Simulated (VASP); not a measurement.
A run of VASP 6.6.1 is set up as follows.

Contents of INCAR:

```
PREC     = Accurate       # precision mode
ENCUT    = 520            # plane-wave cutoff, eV
EDIFF    = 1E-6           # SCF threshold, eV
ISMEAR   = 0              # smearing method
SIGMA    = 0.15           # smearing width, eV
LREAL    = False          # projectors in reciprocal space
LASPH    = True           # aspherical terms in the spheres
NELM     = 60             # most SCF steps
ALGO     = Normal         # electronic algorithm
ISIF     = 2              # what is computed and relaxed
LWAVE    = False          # write WAVECAR
LCHARG   = False          # write CHGCAR
GGA      = PS             # functional
NBANDS   = 21             # bands
```

The input KPOINTS:

```
Automatic mesh
0
Gamma
  14 14 14
```

POSCAR

```
Ge
1.0
    0.0000000000      2.7580507500      2.9702085000
    2.7580507500      0.0000000000      2.9702085000
    2.7580507500      2.7580507500      0.0000000000
Ge
2
Direct
    0.5000000000      0.5000000000      0.5000000000
    0.7500000000      0.7500000000      0.7500000000
```

Potentials or basis: VASP PAW PBE potentials, release 64 (Ge_d).

Command:

```sh
$ cat potpaw_PBE.64/Ge_d/POTCAR > POTCAR
$ mpirun -np 1 vasp_std > vasp.out
```

Q: What does it give for the pressure?

A: 0.4 GPa.

Q: Predict the band gap on the k mesh.

A: Zero (bands 14 and 15 overlap by 0.19 eV).

Stress tensor (GPa, compression positive):
```
 2.38  0.00  0.00
 0.00  2.38  0.00
 0.00  0.00 -3.50
```

Caveat: the cell differs from its parent crystal (strain -0.025 along x and y, +0.050 along z); the stress differs along the axes, from -3 to 2 GPa; semilocal functionals underestimate gaps, and a narrow one can read as zero; the PAW data sets were made with another functional, which shifts forces and pressure a little.

Run time: the PBEsol single point behind this (2 atoms in its input) needed 73 s of wall time on one MPI rank of Intel Xeon 6975P-C (Granite Rapids). The host was shared with other jobs.
